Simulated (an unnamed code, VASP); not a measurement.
## TaN in VASP and in the unnamed code

POSCAR

```
TaN
1.0
    3.0480018400      0.0000000000      0.0000000000
   -1.5240009200      2.6396470300      0.0000000000
    0.0000000000      0.0000000000      4.9179997800
Ta N
2 2
Direct
    0.0000000000      0.0000000000      0.0000000000
    0.0000000000      0.0000000000      0.5000000000
    0.3333333333      0.6666666667      0.2500000000
    0.6666666667      0.3333333333      0.7500000000
```

File INCAR.step1:

```
ALGO = Normal
EDIFF = 1E-5
ENCUT = 770
GGA = PE
GGA_COMPAT = False
ISMEAR = 0
ISPIN = 2
LASPH = True
LCHARG = False
LDAU = True
LDAUJ = 0 0
LDAUL = 2 -1
LDAUTYPE = 2
LDAUU = 4 0
LMAXMIX = 4
LREAL = False
LWAVE = True
MAGMOM = 2 -2 0 0
NBANDS = 30
NELM = 200
PREC = Accurate
SIGMA = 0.05
```

Contents of INCAR.step2:

```
ALGO = Normal
EDIFF = 1E-6
ENCUT = 770
GGA_COMPAT = False
ISIF = 2
ISMEAR = 0
ISPIN = 2
ISTART = 1
LASPH = True
LCHARG = False
LDAU = True
LDAUJ = 0 0
LDAUL = 2 -1
LDAUPRINT = 1
LDAUTYPE = 2
LDAUU = 4 0
LMAXMIX = 4
LMIXTAU = True
LORBIT = 11
LREAL = False
LWAVE = False
MAGMOM = 2 -2 0 0
METAGGA = R2SCAN
NBANDS = 30
NELM = 200
PREC = Accurate
SIGMA = 0.05
```

Contents of KPOINTS:

```
k-points
0
Gamma
  7 7 4
```

Input for the unnamed code:

```yaml
crystal:
  lattice:
    - [3.04800184, 0.0, 0.0]
    - [-1.52400092, 2.63964703, 0.0]
    - [0.0, 0.0, 4.91799978]
  atoms:
    - { symbol: Ta, position: [0.0, 0.0, 0.0], spin: 2.0 }
    - { symbol: Ta, position: [0.0, 0.0, 0.5], spin: -2.0 }
    - { symbol: "N", position: [0.3333333333, 0.6666666667, 0.25] }
    - { symbol: "N", position: [0.6666666667, 0.3333333333, 0.75] }
basis:
  ecutwfc: 500
  ecutrho_ratio: 4
kpoints:
  mp_grid: { grid: [7, 7, 4] }
hamiltonian:
  xc: r2scan
  hubbard:
    sites: [{ site: 0, l: d, u_eff: 4.0 }, { site: 1, l: d, u_eff: 4.0 }]
scf:
  occupations: { method: gaussian, width: 0.05 }
  lower_state_search: "off"
  max_iter: 150
output:
  forces: true
  stress: true
  eigenvalues: true
  populations: true
  hubbard: { sites: [{ site: 0, l: d }, { site: 1, l: d }] }
magnetization:
  spin_polarized: true
```

Alike in both runs: task single point; functional r2SCAN; k mesh 7 × 7 × 4; occupations gaussian, width 0.05 eV; collinear spin; Hubbard terms Ta d U = 4.0 eV.

|  | VASP | unnamed code |
| --- | --- | --- |
| version | VASP 6.6.1 | unnamed code |
| potentials or method | VASP PAW PBE potentials, release 64 (Ta_sv_GW, N) | scalar-relativistic, plane waves, PAW |
| plane-wave cutoff (eV) | 770 | 500 |
| valence electrons in the cell | 36 | 36 |

|  | VASP | unnamed code | unnamed code less VASP |
| --- | --- | --- | --- |
| gap on the k mesh at the Fermi level (eV) | none | none | - |
| rms of the force components (eV/Å) | 0.000 | 0.119 | +0.1195 |
| net moment per atom (μB) | 0.00 | 0.06 | +0.063 |
| size of the moment on the site where the two differ most (μB) | 0.00 | 0.30 | +0.298 |

VASP's potentials were made for PBE, not for r2SCAN. Site moments also hang on the region over which each program counts them. The programs project onto different local orbitals, so the same U acts differently, and such runs can settle in different states. Atom by atom the forces differ by 0.119 eV/Å (rms over components). A gap of «none» marks a metal or a gap that the smearing closes. The unnamed code's warnings: filled band counts differ across k points, seeded moment not kept.

Neither program's run includes spin-orbit coupling.

How long it took:

- unnamed code: 22 s of wall time on 4 threads of an Arm Neoverse V1, started by `dft run input.yaml --threads 4 --pin off --max-ram 6144MiB --backend cpu --events-out ev --progress --plain --runs-dir out`.

Each time is that of a single run on a host shared with other jobs, which can slow it. A run may also have computed things that aren't shown. The unnamed code was a development build. These times show the scale of the cost.
